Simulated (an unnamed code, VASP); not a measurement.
## One calculation of Sr, two programs

POSCAR

```
Sr
1.0
   14.0000000000      0.0000000000      0.0000000000
    0.0000000000     14.4000000000      0.0000000000
    0.0000000000      0.0000000000     14.8000000000
Sr
1
Direct
    0.5000000000      0.5000000000      0.5000000000
```

Contents of INCAR.step1:

```
  PREC = Accurate
  ENCUT = 520
  EDIFF = 1E-5
  ISMEAR = -1
  SIGMA = 0.01
  LREAL = F
  LASPH = T
  NELM = 150
  ALGO = Normal
  ISIF = 2
  LWAVE = T
  LCHARG = F
  ISPIN = 2
  MAGMOM = 0.01
  LORBIT = 11
  NBANDS = 15
  GGA = PE
  ISYM = 0
```

INCAR.step2

```
  PREC = Accurate
  ENCUT = 520
  EDIFF = 1E-6
  ISMEAR = -1
  SIGMA = 0.01
  LREAL = F
  LASPH = T
  NELM = 150
  ALGO = Normal
  ISIF = 2
  LWAVE = F
  LCHARG = F
  ISPIN = 2
  MAGMOM = 0.01
  LORBIT = 11
  GGA = PE
  LHFCALC = T
  AEXX = 0.25
  PRECFOCK = Normal
  NBANDS = 15
  ISTART = 1
  ISYM = 0
```

Contents of KPOINTS:

```
regular mesh
0
Gamma
  1 1 1
```

Input for the unnamed code:

```yaml
crystal:
  lattice:
    - [14.0, 0.0, 0.0]
    - [0.0, 14.4, 0.0]
    - [0.0, 0.0, 14.8]
  atoms:
    - { symbol: Sr, position: [0.5, 0.5, 0.5], spin: 0.01 }
  symmetry: { detect: false, time_reversal: true }
hamiltonian:
  xc: pbe0
  pseudopotentials:
    kind: paw
    paw:
      Sr: "pseudopotentials/Sr.paw"
basis:
  ecutwfc: 420
  fft_grid_basis: typed
kpoints:
  mp_grid: { grid: [1, 1, 1], shift: [0, 0, 0] }
magnetization:
  spin_polarized: true
scf:
  occupations: { method: fermi_dirac, width: 0.01 }
output:
  write_density: true
  write_potential: true
  elf: true
  volumetric_format: npy
```

Alike in both runs: task single point; functional PBE0; k mesh 1 × 1 × 1; occupations fermi-dirac, width 0.01 eV; collinear spin.

|  | VASP | unnamed code |
| --- | --- | --- |
| version | VASP 6.6.1 | unnamed code |
| potentials or method | VASP PAW PBE potentials, release 64 (Sr_sv) | plane waves (420 eV) with PAW, scalar-relativistic |
| plane-wave cutoff (eV) | 520 | 420 |
| valence electrons in the cell | 10 | 10 |

The unnamed code gave:

```
gap on the k mesh at the Fermi level (eV) : 3.16
net moment per atom (μB)                  : 0.00
```

Question: Estimate VASP's values.

Answer: gap on the k mesh at the Fermi level (eV): 3.21; net moment per atom (μB): 0.00.

The functional is the same, so the differences come from potentials, cutoffs and numerics. The unnamed code's warnings: seeded moment not kept, stability check not made, unseeded exchange loop, xc potential rough in thin density.

How long it took:

|  | unnamed code | VASP |
| --- | --- | --- |
| wall time | 12 s | not given |
| run on | 4 threads | 1 core |
| processor | Arm Neoverse V1 | Intel Xeon Platinum 8259CL (Skylake/Cascade Lake) |
| launch command | `dft run input.yaml --threads 4 --pin off --max-ram 10240MiB --backend cpu --events-out ev --progress --plain --runs-dir out` | `mpirun -np 1 vasp_gam > vasp.out` |

Each time is that of a single run on a host shared with other jobs, which can slow it. A time includes anything else that the run computed. The unnamed code was a development build.
